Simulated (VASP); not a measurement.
Li2B3:

```
Li B
1.0
     3.22216    0.00000    0.00000
    -1.61108    2.79047    0.00000
     0.00000    0.00000    5.37576
Li B
2 3
Direct
  0.00000 0.00000 0.30828
  0.00000 0.00000 0.69172
  0.33333 0.66667 0.00000
  0.66667 0.33333 0.00000
  0.00000 0.00000 0.00000
```

The cell was generated, and may not be a known phase.

- Program: VASP 6.6.1
- Task: relaxation of cell and atoms
- Functional: PBE
- Potentials or basis: VASP PAW PBE potentials, release 64 (Li_sv, B)
- Cutoff: 750 eV
- k mesh: 6 × 6 × 3
- Occupations: gaussian, width 0.2 eV
- Spin: no spin polarisation

At the start: pressure 8.6 GPa; volume 9.67 Å³/atom.

Task: Where does the relaxation end?

Result: Over 12 steps the energy falls by 528.3 meV/atom and the volume is 11.42 Å³/atom (+18.1 %); space group P6/mmm (No. 191, to 0.1 Å) before and after.

Step by step:
| step | energy change (eV) | largest force (eV/Å) | pressure (GPa) | volume (Å³) |
| --- | --- | --- | --- | --- |
| 1 | 0.0000 | 3.6364 | 8.65 | 48.34 |
| 2 | -2.3632 | 0.8279 | 3.89 | 51.12 |
| 3 | -2.3808 | 0.9313 | 4.43 | 51.27 |
| 4 | -2.3652 | 1.0977 | 5.76 | 51.55 |
| 5 | -2.3785 | 1.0532 | 5.27 | 51.44 |
| 6 | -2.5344 | 0.6738 | 1.69 | 54.25 |
| 7 | -2.6044 | 0.3994 | -1.81 | 57.85 |
| 8 | -2.6052 | 0.3832 | -2.10 | 58.20 |
| 9 | -2.6286 | 0.1833 | 0.35 | 57.05 |
| 10 | -2.6288 | 0.1641 | 0.60 | 56.93 |
| 11 | -2.6383 | 0.0887 | 0.40 | 57.02 |
| 12 | -2.6416 | 0.0003 | 0.24 | 57.11 |

Final structure:
```cif
data_structure
_symmetry_space_group_name_H-M 'P 1'
_symmetry_Int_Tables_number 1
_cell_length_a 3.0638
_cell_length_b 3.0638
_cell_length_c 7.0250
_cell_angle_alpha 90.000
_cell_angle_beta 90.000
_cell_angle_gamma 120.000
_cell_volume 57.11
loop_
_atom_site_label
_atom_site_type_symbol
_atom_site_fract_x
_atom_site_fract_y
_atom_site_fract_z
_atom_site_occupancy
Li1 Li 0.00000 0.00000 0.31861 1
Li2 Li 0.00000 0.00000 0.68139 1
B1 B 0.33333 0.66667 0.00000 1
B2 B 0.66667 0.33333 0.00000 1
B3 B 0.00000 0.00000 0.00000 1
```

Caveat: the k points lie up to 0.39 Å⁻¹ apart in the final cell, too coarse for converged energies and pressures of a metal; the volume moved by over 15 % at a fixed basis, so the end points are rough; an odd number of electrons without spin polarisation forces a metal; a magnetic or distorted state may lie lower.

The PBE cell relaxation behind this (5 atoms in its input) needed 1.8 min of wall time on one MPI rank of Intel Xeon 8481C. The command was `mpirun -np 1 vasp_std > vasp.out`. The host was shared with other jobs, which can slow a run.
